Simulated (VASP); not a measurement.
# TaV (Cmmm) in VASP: single point with PBE

Aim: the single point of TaV with PBE.

Everything below comes from runs of VASP 6.6.1. Logs are shortened: lines on timing, memory, paths and dates and some standing lists are left out, and cuts for length are marked.

### 1 The cell of the first run

Symmetry: Cmmm, No. 65, orthorhombic system. Conventional cell: a = 3.213 Å, b = 4.616 Å, c = 4.341 Å, α = 90.00°, β = 90.00°, γ = 90.00°. Within 3.6 Å of Ta (site symmetry mmm) lie 8 V at 2.70 to 3.17 Å and 6 Ta at 2.81 to 3.21 Å. V (site symmetry mmm) has 8 Ta at 2.70 to 3.17 Å and 6 V at 2.81 to 3.21 Å within 3.6 Å.

### 2 Single point, PBE, collinear spin, ferromagnetic start

INCAR reads:

```
SYSTEM = TaV
ALGO = Normal
EDIFF = 1E-6
ENCUT = 500
GGA = PE
GGA_COMPAT = .FALSE.
ISIF = 2
ISMEAR = -1
ISPIN = 2
LASPH = .TRUE.
LCHARG = .FALSE.
LMAXMIX = 4
LORBIT = 11
LREAL = .FALSE.
LWAVE = .FALSE.
MAGMOM = 0 2
NBANDS = 23
NELM = 200
PREC = Accurate
SIGMA = 0.025
```

KPOINTS reads:

```
k-points
0
G
  9 9 6
  0 0 0
```

POSCAR reads:

```
TaV
1.0
    1.6067000000     -2.3077750000      0.0000000000
    1.6067000000      2.3077750000      0.0000000000
    0.0000000000      0.0000000000      4.3413610000
Ta V
1 1
Direct
    0.0000000000      0.0000000000      0.0000000000
    0.5000000000      0.5000000000      0.5000000000
```

Potentials or basis: VASP PAW PBE potentials, release 64 (Ta_pv, V_sv).

Command:

```console
$ cat potpaw_PBE.64/Ta_pv/POTCAR potpaw_PBE.64/V_sv/POTCAR > POTCAR
$ mpirun -np 1 vasp_std > vasp.out
```

OUTCAR:

```text
SYSTEM = TaV
   EDIFF = 1E-6
   ENCUT = 500
   GGA = PE
   ISIF = 2
   ISMEAR = -1
   ISPIN = 2
   LASPH = .TRUE.
   LORBIT = 11
   LREAL = .FALSE.
   NELM = 200
   PREC = Accurate

 ion  position               nearest neighbor table
   1  0.000  0.000  0.000-   2 2.70   2 2.70   2 2.70   2 2.70   2 3.17   2 3.17   2 3.17   2 3.17

   2  0.500  0.500  0.500-   1 2.70   1 2.70   1 2.70   1 2.70   1 3.17   1 3.17   1 3.17   1 3.17

  LATTYP: Found a base centered orthorhombic cell.
 ALAT       =     3.2134000000
 B/A-ratio  =     1.4363446816
 C/A-ratio  =     1.3510179249

  Lattice vectors:

 A1 = (   1.6067000000,  -2.3077750000,   0.0000000000)
 A2 = (   1.6067000000,   2.3077750000,   0.0000000000)
 A3 = (   0.0000000000,   0.0000000000,   4.3413610000)

Analysis of symmetry for initial positions (statically):
=====================================================================
 Subroutine PRICEL returns:
 Original cell was already a primitive cell.

 Routine SETGRP: Setting up the symmetry group for a
 base centered orthorhombic supercell.

 Subroutine GETGRP returns: Found  8 space group operations
 (whereof  8 operations were pure point group operations)
 out of a pool of  8 trial point group operations.

The static configuration has the point symmetry D_2h.

Analysis of symmetry for dynamics (positions and initial velocities):
=====================================================================
 Subroutine PRICEL returns:
 Original cell was already a primitive cell.

 Routine SETGRP: Setting up the symmetry group for a
 base centered orthorhombic supercell.

 Subroutine GETGRP returns: Found  8 space group operations
 (whereof  8 operations were pure point group operations)
 out of a pool of  8 trial point group operations.

The dynamic configuration has the point symmetry D_2h.

Analysis of structural, dynamic, and magnetic symmetry:
=====================================================================
 Subroutine PRICEL returns:
 Original cell was already a primitive cell.

 Routine SETGRP: Setting up the symmetry group for a
 base centered orthorhombic supercell.

 Subroutine GETGRP returns: Found  8 space group operations
 (whereof  8 operations were pure point group operations)
 out of a pool of  8 trial point group operations.

The overall configuration has the point symmetry D_2h.

 Subroutine INISYM returns: Found  8 space group operations
 (whereof  8 operations are pure point group operations),
 and found     1 'primitive' translations

----------------------------------------------------------------------------------------

[... 116 lines left out ...]
   LORBIT       =     11    0 simple, 1 ext, 2 COOP (PROOUT), +10 PAW based schemes
   GGA     = PE    functional components
   LHFCALC =     F    Hartree Fock is set to
   AEXX    =    0.0000 exact exchange contribution
   IVDW    =     0    specifies the selected vdW correction
   LEPSILON=     F    determine dielectric tensor
   LRPA    =     F    only Hartree local field effects (RPA)
 spin polarized calculation
  energy-cutoff  :      500.00
  volume of cell :       32.19
 maximum number of plane-waves:       838
 NGX is ok and might be reduce to    24

 number of electron      24.0000002 magnetization       0.1993248

 Free energy of the ion-electron system (eV)
  ---------------------------------------------------
  ext. energy  EPLUGINS =         0.00000000
  ---------------------------------------------------
  free energy    TOTEN  =       -20.63370045 eV

  energy without entropy =      -20.62563452  energy(sigma->0) =      -20.62966749

 E-fermi :   7.0733     XC(G=0): -12.6099

 val. band max:        7.0673792000   @ k =  -0.3333   0.2222   0.3333
 cond. band min:       7.0736146387   @ k =  -0.1111   0.1111   0.5000
 fundamental gap:      0.0062354386
 Fermi energy:         7.0733046005

 spin component 1

 k-point     1 :       0.0000    0.0000    0.0000
  band No.  band energies     occupation
      1     -56.7381      1.00000
      2     -30.6140      1.00000
      3     -30.4526      1.00000
      4     -30.3945      1.00000
      5     -26.4604      1.00000
      6     -26.0477      1.00000
[... 613 lines left out ...]
     22      17.9253      0.00000
     23      21.4659      0.00000

 [... further k-points ...]

 spin component 2

 k-point     1 :       0.0000    0.0000    0.0000
  band No.  band energies     occupation
      1     -56.5888      1.00000
      2     -30.4672      1.00000
      3     -30.3035      1.00000
      4     -30.2475      1.00000
      5     -26.4549      1.00000
      6     -26.0479      1.00000
[... 613 lines left out ...]
     22      17.9711      0.00000
     23      21.5012      0.00000

 [... further k-points ...]

------------------------ aborting loop because EDIFF is reached ----------------------------------------

  FORCE on cell =-STRESS in cart. coord.  units (eV):
  Direction    XX          YY          ZZ          XY          YZ          ZX
  --------------------------------------------------------------------------------------
  -------------------------------------------------------------------------------------
  Total       -0.1629915     -0.0511834      0.0433912     -0.0000000      0.0000000      0.0000000
  in kB       -8.1113159     -2.5471566      2.1593727     -0.0000000      0.0000000      0.0000000
  external PRESSURE =      -2.8330333 kB  Pullay stress =       0.0000000 kB

 VOLUME and BASIS-vectors are now :
 -----------------------------------------------------------------------------
  energy-cutoff  :      500.00
  volume of cell :       32.19
      direct lattice vectors                 reciprocal lattice vectors
     1.606700000 -2.307775000  0.000000000     0.311196863 -0.216658903  0.000000000
     1.606700000  2.307775000  0.000000000     0.311196863  0.216658903  0.000000000
     0.000000000  0.000000000  4.341361000     0.000000000  0.000000000  0.230342512

 POSITION                                       TOTAL-FORCE (eV/Angst)
 -----------------------------------------------------------------------------------
      0.00000      0.00000      0.00000        -0.000000     -0.000000      0.000000
      1.60670      0.00000      2.17068         0.000000      0.000000      0.000000
 -----------------------------------------------------------------------------------
    total drift:                                0.000000      0.000000     -0.000000

  FREE ENERGIE OF THE ION-ELECTRON SYSTEM (eV)
  ---------------------------------------------------
  free  energy   TOTEN  =       -20.6337004528 eV

  energy  without entropy=      -20.6256345172  energy(sigma->0) =      -20.62966749

 total charge

# of ion       s       p       d       tot
------------------------------------------
    1        0.390   6.167   2.443   9.000
    2        2.307   6.202   3.025  11.533
--------------------------------------------------
tot          2.697  12.369   5.467  20.533

 magnetization (x)

# of ion       s       p       d       tot
------------------------------------------
    1       -0.001   0.004   0.001   0.004
    2        0.003   0.005   0.152   0.160
--------------------------------------------------
tot          0.002   0.009   0.153   0.164
```

Run time: 2 min. Hardware: 1 thread of Intel Xeon (Emerald Rapids), shared host; peak memory 0.24 GiB.

Results:

```
Free energy                                           : -20.6337 eV
Pressure                                              : -0.3 GPa
Net moment                                            : 0.20 μB per cell
Site moments                                          : Ta +0.00; V +0.16 μB
Valence electrons inside the program's atomic spheres : Ta 9.00; V 11.53
```

Stress tensor (GPa, compression positive):
```
-0.81  0.00  0.00
 0.00 -0.25  0.00
 0.00  0.00  0.22
```

Caveat: a moment this small can come from the mesh or the smearing; spin-orbit coupling is left out, which moves the levels of the heavy elements.
